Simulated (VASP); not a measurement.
# MgCd3O2 (P-3m1) in VASP: further runs

Runs on MgCd3O2. Level: PBE. Tasks: single point.

Program: VASP 6.6.1. These are calculated values, not measurements. Logs are shortened: lines on timing, memory, paths and dates and some standing lists are left out, and cuts for length are marked.

**1. The cell of the first run**

It takes space group P-3m1 (No. 164, trigonal). Conventional cell: a = 3.220 Å, b = 3.220 Å, c = 10.141 Å, α = 90.00°, β = 90.00°, γ = 120.00°. Mg (site symmetry -3m) has 6 O at 2.18 Å within 2.9 Å. Cd (site symmetry 3m) has 3 O at 2.41 Å and 9 Cd at 3.04 to 3.22 Å and 3 Mg at 3.25 Å within 3.3 Å. Within 4.0 Å of Cd (site symmetry -3m) lie 12 Cd at 3.04 to 3.22 Å. Within 3.0 Å of O (site symmetry 3m) lie 3 Mg at 2.18 Å and 3 Cd at 2.41 Å and 3 O at 2.94 Å.

The cell was generated, and may not be a known phase.

**2. Single point, PBE**

Contents of INCAR:

```
SYSTEM = MgCd3O2
PREC = Accurate
ENCUT = 600
EDIFF = 1E-6
ISMEAR = 0
SIGMA = 0.1
LREAL = .FALSE.
LASPH = .TRUE.
NELM = 120
ALGO = Normal
ISIF = 2
LWAVE = .FALSE.
LCHARG = .FALSE.
GGA = PE
NBANDS = 34
GGA_COMPAT = .FALSE.
```

Contents of KPOINTS:

```
regular mesh
0
G
  6 6 2
  0 0 0
```

Contents of POSCAR:

```
MgCd3O2
1.0
    3.2201202763      0.0000000000      0.0000000000
   -1.6100601381      2.7887059625      0.0000000000
    0.0000000000      0.0000000000     10.1406628811
Mg Cd O
1 3 2
Direct
    0.0000000000      0.0000000000      0.0000000000
    0.3333333333      0.6666666667      0.7371716635
    0.6666666667      0.3333333333      0.2628283365
    0.0000000000      0.0000000000      0.5000000000
    0.3333333333      0.6666666667      0.1121976767
    0.6666666667      0.3333333333      0.8878023233
```

Potentials or basis: VASP PAW PBE potentials, release 64 (Mg, Cd, O).

Launch:

```sh
cat potpaw_PBE.64/Mg/POTCAR potpaw_PBE.64/Cd/POTCAR potpaw_PBE.64/O/POTCAR > POTCAR
mpirun -np 1 vasp_std > vasp.out
```

OUTCAR:

```text
SYSTEM = MgCd3O2
   PREC = Accurate
   ENCUT = 600
   EDIFF = 1E-6
   ISMEAR = 0
   LREAL = .FALSE.
   LASPH = .TRUE.
   NELM = 120
   ISIF = 2
   GGA = PE

 ion  position               nearest neighbor table
   1  0.000  0.000  0.000-   5 2.18   6 2.18   5 2.18   6 2.18   6 2.18   5 2.18   2 3.25   3 3.25
                             2 3.25   3 3.25   2 3.25   3 3.25
   2  0.333  0.667  0.737-   6 2.41   6 2.41   6 2.41   4 3.04   4 3.04   4 3.04   1 3.25   1 3.25
                             1 3.25
   3  0.667  0.333  0.263-   5 2.41   5 2.41   5 2.41   4 3.04   4 3.04   4 3.04   1 3.25   1 3.25
                             1 3.25
   4  0.000  0.000  0.500-   2 3.04   3 3.04   2 3.04   3 3.04   3 3.04   2 3.04
   5  0.333  0.667  0.112-   1 2.18   1 2.18   1 2.18   3 2.41   3 2.41   3 2.41
   6  0.667  0.333  0.888-   1 2.18   1 2.18   1 2.18   2 2.41   2 2.41   2 2.41

  LATTYP: Found a hexagonal cell.
 ALAT       =     3.2201202763
 C/A-ratio  =     3.1491565566

  Lattice vectors:

 A1 = (   3.2201202763,   0.0000000000,   0.0000000000)
 A2 = (  -1.6100601381,   2.7887059625,   0.0000000000)
 A3 = (   0.0000000000,   0.0000000000,  10.1406628811)

Analysis of symmetry for initial positions (statically):
=====================================================================
 Subroutine PRICEL returns:
 Original cell was already a primitive cell.

 Routine SETGRP: Setting up the symmetry group for a
 hexagonal supercell.

 Subroutine GETGRP returns: Found 12 space group operations
 (whereof 12 operations were pure point group operations)
 out of a pool of 24 trial point group operations.

The static configuration has the point symmetry D_3d.

Analysis of symmetry for dynamics (positions and initial velocities):
=====================================================================
 Subroutine PRICEL returns:
 Original cell was already a primitive cell.

 Routine SETGRP: Setting up the symmetry group for a
 hexagonal supercell.

 Subroutine GETGRP returns: Found 12 space group operations
 (whereof 12 operations were pure point group operations)
 out of a pool of 24 trial point group operations.

The dynamic configuration has the point symmetry D_3d.

 Subroutine INISYM returns: Found 12 space group operations
 (whereof 12 operations are pure point group operations),
 and found     1 'primitive' translations

----------------------------------------------------------------------------------------

                                     Primitive cell

  volume of cell :      91.0628

  direct lattice vectors                    reciprocal lattice vectors
     3.220120276  0.000000000  0.000000000     0.310547406  0.179294629  0.000000000
    -1.610060138  2.788705962  0.000000000     0.000000000  0.358589257  0.000000000
     0.000000000  0.000000000 10.140662881     0.000000000  0.000000000  0.098612883

  length of vectors
     3.220120276  3.220120276 10.140662881     0.358589257  0.358589257  0.098612883

  position of ions in fractional coordinates (direct lattice)
     0.000000000  0.000000000  0.000000000
     0.333333333  0.666666667  0.737171663
     0.666666667  0.333333333  0.262828337
     0.000000000  0.000000000  0.500000000
     0.333333333  0.666666667  0.112197677
     0.666666667  0.333333333  0.887802323

  ion indices of the primitive-cell ions
   primitive index   ion index
                 1           1
                 2           2
                 3           3
                 4           4
                 5           5
                 6           6

----------------------------------------------------------------------------------------

 KPOINTS: regular mesh

Automatic generation of k-mesh.
 Grid dimensions read from file:
 generate k-points for:    6    6    2

 Generating k-lattice:

  Cartesian coordinates                     Fractional coordinates (reciprocal lattice)
     0.051757901  0.029882438  0.000000000     0.166666667 -0.000000000  0.000000000
     0.000000000  0.059764876  0.000000000     0.000000000  0.166666667  0.000000000
     0.000000000  0.000000000  0.049306441     0.000000000  0.000000000  0.500000000

  Length of vectors
     0.059764876  0.059764876  0.049306441

  Shift w.r.t. Gamma in fractional coordinates (k-lattice)
     0.000000000  0.000000000  0.000000000

 Subroutine IBZKPT returns following result:
 ===========================================

 Found     14 irreducible k-points:

 Following reciprocal coordinates:
            Coordinates               Weight
  0.000000  0.000000  0.000000      1.000000
  0.166667  0.000000  0.000000      6.000000
  0.333333  0.000000  0.000000      6.000000
  0.500000  0.000000  0.000000      3.000000
  0.166667  0.166667  0.000000      6.000000
  0.333333  0.166667  0.000000     12.000000
  0.333333  0.333333  0.000000      2.000000
  0.000000  0.000000  0.500000      1.000000
  0.166667  0.000000  0.500000      6.000000
  0.333333  0.000000  0.500000      6.000000
  0.500000  0.000000  0.500000      3.000000
  0.166667  0.166667  0.500000      6.000000
  0.333333  0.166667  0.500000     12.000000
  0.333333  0.333333  0.500000      2.000000
   k-points           NKPTS =     14   k-points in BZ     NKDIM =     14   number of bands    NBANDS=     34
   number of dos      NEDOS =    301   number of ions     NIONS =      6
   total plane-waves  NPLWV =  65856
   dimension x,y,z NGX =    28 NGY =   28 NGZ =   84
   dimension x,y,z NGXF=    56 NGYF=   56 NGZF=  168
   ions per type =               1   3   2
   NGX,Y,Z   is equivalent  to a cutoff of  14.46, 14.46, 13.77 a.u.
   NGXF,Y,Z  is equivalent  to a cutoff of  28.91, 28.91, 27.54 a.u.
 SYSTEM =  MgCd3O2
   PREC   = accura    normal or accurate (medium, high low for compatibility)
   ISTART =      0    job   : 0-new  1-cont  2-samecut
   ICHARG =      2    charge: 1-file 2-atom 10-const
   ISPIN  =      1    spin polarized calculation?
   LNONCOLLINEAR =      F non collinear calculations
   LSORBIT =      F    spin-orbit coupling
   LASPH  =      T    aspherical Exc in radial PAW
   ENCUT  =  600.0 eV  44.10 Ry    6.64 a.u.   6.43  6.43 20.25*2*pi/ulx,y,z
   NELM   =    120;   NELMIN=  2; NELMDL= -5     # of ELM steps
   EDIFF  = 0.1E-05   stopping-criterion for ELM
   LREAL  =      F    real-space projection
[... 7 lines left out ...]
   TEBEG  =    0.0;   TEEND  =   0.0 temperature during run
   PSTRESS=    0.0 pullay stress
   NELECT =      50.0000    total number of electrons
   NUPDOWN=      -1.0000    fix difference up-down
   EMIN   =  10.00;   EMAX   =-10.00  energy-range for DOS
   EFERMI =   0.00;   METHOD = LEGACY
   ISMEAR =     0;   SIGMA  =   0.10  broadening in eV -4-tet -1-fermi 0-gaus
   EFERMI_NEDOS =   21; number of points for ismear=-14 and -15
   IALGO  =     38    algorithm
   IMIX   =      4    mixing-type and parameters
     AMIX     =   0.40;   BMIX     =  1.00
     AMIX_MAG =   1.60;   BMIX_MAG =  1.00
  volume/ion in A,a.u.               =      15.18       102.42
  Fermi-wavevector in a.u.,A,eV,Ry     =   1.340554  2.533281 24.450841  1.797086
  Thomas-Fermi vector in A             =   2.468858
   LORBIT       =      0    0 simple, 1 ext, 2 COOP (PROOUT), +10 PAW based schemes
   GGA     = PE    functional components
   LHFCALC =     F    Hartree Fock is set to
   AEXX    =    0.0000 exact exchange contribution
   IVDW    =     0    specifies the selected vdW correction
   LEPSILON=     F    determine dielectric tensor
   LRPA    =     F    only Hartree local field effects (RPA)
 non-spin polarized calculation
 Gauss-broadening in eV      SIGMA  =   0.10
  energy-cutoff  :      600.00
  volume of cell :       91.06
 maximum number of plane-waves:      3076
 NGX is ok and might be reduce to    28

 number of electron      49.9999996 magnetization

 Free energy of the ion-electron system (eV)
  ---------------------------------------------------
  ext. energy  EPLUGINS =         0.00000000
  ---------------------------------------------------
  free energy    TOTEN  =       -20.52703708 eV

  energy without entropy =      -20.51946588  energy(sigma->0) =      -20.52325148

 E-fermi :   3.3165     XC(G=0): -11.0636

 val. band max:        3.2763486812   @ k =   0.3333   0.3333   0.5000
 cond. band min:       3.3759991816   @ k =   0.3333   0.3333   0.0000
 fundamental gap:      0.0996505005
 Fermi energy:         3.3165053521

 k-point     1 :       0.0000    0.0000    0.0000
  band No.  band energies     occupation
      1     -15.1774      2.00000
      2     -14.5205      2.00000
      3      -6.1215      2.00000
      4      -5.7792      2.00000
      5      -5.7792      2.00000
      6      -5.6378      2.00000
[... 26 lines left out ...]
     33      15.7316      0.00000
     34      15.7316      0.00000

 k-point     2 :       0.1667    0.0000    0.0000
  band No.  band energies     occupation
      1     -15.0275      2.00000
      2     -14.4503      2.00000
      3      -6.0184      2.00000
      4      -5.8532      2.00000
      5      -5.7261      2.00000
      6      -5.6671      2.00000
[... 26 lines left out ...]
     33      13.5830      0.00000
     34      14.0530      0.00000

 k-point     3 :       0.3333    0.0000    0.0000
  band No.  band energies     occupation
      1     -14.6890      2.00000
      2     -14.3289      2.00000
      3      -6.1560      2.00000
      4      -6.0050      2.00000
      5      -5.8888      2.00000
      6      -5.7423      2.00000
[... 26 lines left out ...]
     33      12.1113      0.00000
     34      13.1545      0.00000
[... 334 lines left out ...]
 k-point    13 :       0.3333    0.1667    0.5000
  band No.  band energies     occupation
      1     -14.4856      2.00000
      2     -14.2935      2.00000
      3      -6.1075      2.00000
      4      -6.0169      2.00000
      5      -5.8909      2.00000
      6      -5.7803      2.00000
[... 26 lines left out ...]
     33      11.6343      0.00000
     34      11.7762      0.00000

 k-point    14 :       0.3333    0.3333    0.5000
  band No.  band energies     occupation
      1     -14.3293      2.00000
      2     -14.3293      2.00000
      3      -5.9705      2.00000
      4      -5.9705      2.00000
      5      -5.9179      2.00000
      6      -5.6912      2.00000
[... 26 lines left out ...]
     33      11.4690      0.00000
     34      11.8186      0.00000

------------------------ aborting loop because EDIFF is reached ----------------------------------------

  FORCE on cell =-STRESS in cart. coord.  units (eV):
  Direction    XX          YY          ZZ          XY          YZ          ZX
  --------------------------------------------------------------------------------------
  -------------------------------------------------------------------------------------
  Total        0.0754268      0.0754268      0.1631940      0.0000000      0.0000000      0.0000000
  in kB        1.3270739      1.3270739      2.8712673      0.0000000      0.0000000      0.0000000
  external PRESSURE =       1.8418051 kB  Pullay stress =       0.0000000 kB

 VOLUME and BASIS-vectors are now :
 -----------------------------------------------------------------------------
  energy-cutoff  :      600.00
  volume of cell :       91.06
      direct lattice vectors                 reciprocal lattice vectors
     3.220120276  0.000000000  0.000000000     0.310547406  0.179294629  0.000000000
    -1.610060138  2.788705962  0.000000000     0.000000000  0.358589257  0.000000000
     0.000000000  0.000000000 10.140662881     0.000000000  0.000000000  0.098612883

 POSITION                                       TOTAL-FORCE (eV/Angst)
 -----------------------------------------------------------------------------------
      0.00000      0.00000      0.00000         0.000000      0.000000      0.000000
     -0.00000      1.85914      7.47541        -0.000000      0.000000     -0.042780
      1.61006      0.92957      2.66525         0.000000     -0.000000      0.042780
      0.00000      0.00000      5.07033         0.000000      0.000000      0.000000
     -0.00000      1.85914      1.13776        -0.000000      0.000000     -0.085277
      1.61006      0.92957      9.00290         0.000000     -0.000000      0.085277
 -----------------------------------------------------------------------------------
    total drift:                                0.000000     -0.000000     -0.000000

  FREE ENERGIE OF THE ION-ELECTRON SYSTEM (eV)
  ---------------------------------------------------
  free  energy   TOTEN  =       -20.5270370785 eV

  energy  without entropy=      -20.5194658845  energy(sigma->0) =      -20.52325148
```

It took 40 s on 1 thread of Intel Xeon 8481C, shared host; peak memory 0.27 GiB.

What came out:

| Quantity | Value |
| --- | --- |
| Free energy | -20.5270 eV |
| Pressure | 0.2 GPa |
| Largest force | 0.085 eV/Å |
| Band gap on the k mesh | zero (bands 25 and 26 overlap by 0.67 eV) |

Forces in eV/Å, atoms in the order of the input:
```
Mg   0.000  0.000  0.000
Cd   0.000  0.000 -0.043
Cd   0.000  0.000  0.043
Cd   0.000  0.000  0.000
O    0.000  0.000 -0.085
O    0.000  0.000  0.085
```

Caveat: the k points lie up to 0.38 Å⁻¹ apart, too coarse for converged energies and pressures of a metal; semilocal functionals underestimate gaps, and a narrow one can read as zero.

**3. Single point, PBE**

This run uses another cell than the first one, of 14.53 Å³/atom.

Contents of INCAR:

```
PREC = Accurate
ENCUT = 600
EDIFF = 1E-6
ISMEAR = 0
SIGMA = 0.1
LREAL = False
LASPH = True
NELM = 120
ALGO = Normal
ISIF = 2
LWAVE = False
LCHARG = False
GGA = PE
NBANDS = 34
GGA_COMPAT = False
```

Contents of KPOINTS:

```
regular mesh
0
Gamma
  6 6 2
```

Contents of POSCAR:

```
MgCd3O2
1.0
    3.3177051166      0.0000000000      0.0000000000
   -1.6588525583      2.8732169133      0.0000000000
    0.0000000000      0.0000000000      9.1472485699
Mg Cd O
1 3 2
Direct
    0.0000000000      0.0000000000      0.0000000000
    0.3333333333      0.6666666667      0.7368665817
    0.6666666667      0.3333333333      0.2631334183
    0.0000000000      0.0000000000      0.5000000000
    0.3333333333      0.6666666667      0.1120306931
    0.6666666667      0.3333333333      0.8879693069
```

Potentials or basis: VASP PAW PBE potentials, release 64 (Mg, Cd, O).

Launch:

```sh
cat potpaw_PBE.64/Mg/POTCAR potpaw_PBE.64/Cd/POTCAR potpaw_PBE.64/O/POTCAR > POTCAR
mpirun -np 1 vasp_std > vasp.out
```

Run time: 91 s. Hardware: 1 thread of Intel Xeon (Emerald Rapids), shared host; peak memory 0.25 GiB.

The run converged. Its results:

| Quantity | Value |
| --- | --- |
| Free energy | -20.1120 eV |
| Pressure | 6.2 GPa |
| Largest force | 0.357 eV/Å |
| Band gap on the k mesh | zero (bands 25 and 26 overlap by 0.19 eV) |

Forces on the atoms (eV/Å):
```
Mg   0.000  0.000  0.000
Cd   0.000  0.000 -0.357
Cd   0.000  0.000  0.357
Cd   0.000  0.000  0.000
O    0.000  0.000 -0.054
O    0.000  0.000  0.054
```

Stress tensor (GPa, compression positive):
```
 1.89  0.00  0.00
 0.00  1.89  0.00
 0.00  0.00 14.89
```

Levels at points of the mesh, in eV from the Fermi level:
| k point | band 22 | band 23 | band 24 | band 25 | band 26 | band 27 | band 28 | band 29 |
| --- | --- | --- | --- | --- | --- | --- | --- | --- |
| (0.00, 0.00, 0.00) | -2.97 | -2.43 | -2.43 | -1.69 | -0.17 | 2.98 | 6.20 | 10.17 |
| (0.50, 0.00, 0.00) | -3.57 | -2.76 | -1.87 | -1.27 | 0.59 | 1.87 | 4.38 | 5.06 |
| (0.00, 0.00, 0.50) | -2.98 | -2.98 | -2.42 | -2.42 | 1.58 | 1.74 | 6.42 | 9.84 |
| (0.50, 0.00, 0.50) | -3.47 | -2.80 | -2.09 | -1.62 | 1.09 | 1.82 | 4.28 | 4.87 |

Caveat: the k points lie up to 0.36 Å⁻¹ apart; semilocal functionals underestimate gaps, and a narrow one can read as zero.

(Part 1 of 2 ends here.)

The gap in the log of VASP goes by the Fermi energy; the results here count the filled bands.